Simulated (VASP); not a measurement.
The system is TlWF6.

```xyz
8
Lattice="0.0000 4.4370 4.4370 4.4370 0.0000 4.4370 4.4370 4.4370 0.0000" Properties=species:S:1:pos:R:3 pbc="T T T"
Tl    4.4370    4.4370    4.4370
W     0.0000    0.0000    0.0000
F     2.2185    4.4370    4.4370
F     6.6555    4.4370    4.4370
F     4.4370    2.2185    4.4370
F     4.4370    6.6555    4.4370
F     4.4370    4.4370    2.2185
F     4.4370    4.4370    6.6555
```

* Program: VASP 6.6.1
* Task: relaxation of cell and atoms
* Functional: PBE
* Potentials or basis: VASP PAW PBE potentials, release 64 (Tl_d, W_sv, F)
* Cutoff: 600 eV
* k mesh: 4 × 4 × 4
* Occupations: gaussian, width 0.1 eV
* Spin: collinear spin
* Starting moments: [0.0, 0.49, 0.02, 0.02, 0.02, 0.02, 0.02, 0.02] μB

At the start: pressure -6.8 GPa; volume 21.84 Å³/atom.

Question: Where does the relaxation end?

Answer: Over 13 steps the energy falls by 716.9 meV/atom and the volume is 26.63 Å³/atom (+21.9 %); space group Fm-3m (No. 225, to 0.1 Å) before and after; moment 1.00 μB per cell.

The path:
```tsv
step	energy change (eV)	largest force (eV/Å)	pressure (GPa)	volume (Å³)
1	0.0000	2.5833	-6.79	174.70
2	-2.2730	2.8352	6.61	152.33
3	-2.3737	1.7228	17.76	143.70
4	-2.4384	2.3697	12.80	147.09
5	-3.3000	0.1585	19.08	148.59
6	-3.3023	0.3329	19.47	148.66
7	-4.6959	0.3569	10.20	165.25
8	-5.5153	0.1407	3.41	188.00
9	-5.6087	0.5138	-2.49	239.59
10	-5.7330	0.1602	-0.57	217.90
11	-5.7354	0.1042	-0.20	214.42
12	-5.7347	0.0803	-0.03	212.95
13	-5.7353	0.0219	0.12	213.01
```

Final structure:
```
CELL_PARAMETERS angstrom
0.00000 4.74011 4.74011
4.74011 0.00000 4.74011
4.74011 4.74011 0.00000
ATOMIC_POSITIONS crystal
Tl 0.50000 0.50000 0.50000
W 0.00000 0.00000 0.00000
F 0.79719 0.20281 0.20281
F 0.20281 0.79719 0.79719
F 0.20281 0.79719 0.20281
F 0.79719 0.20281 0.79719
F 0.20281 0.20281 0.79719
F 0.79719 0.79719 0.20281
```

Caveat: the volume moved by over 15 % at a fixed basis, so the end points are rough.

Time and hardware: the PBE cell relaxation behind this (8 atoms in its input) took 49 min of wall time on one MPI rank of virtual AMD Turin. The command was `mpirun -np 1 vasp_std > vasp.out`. The host was shared, so the time is rough.
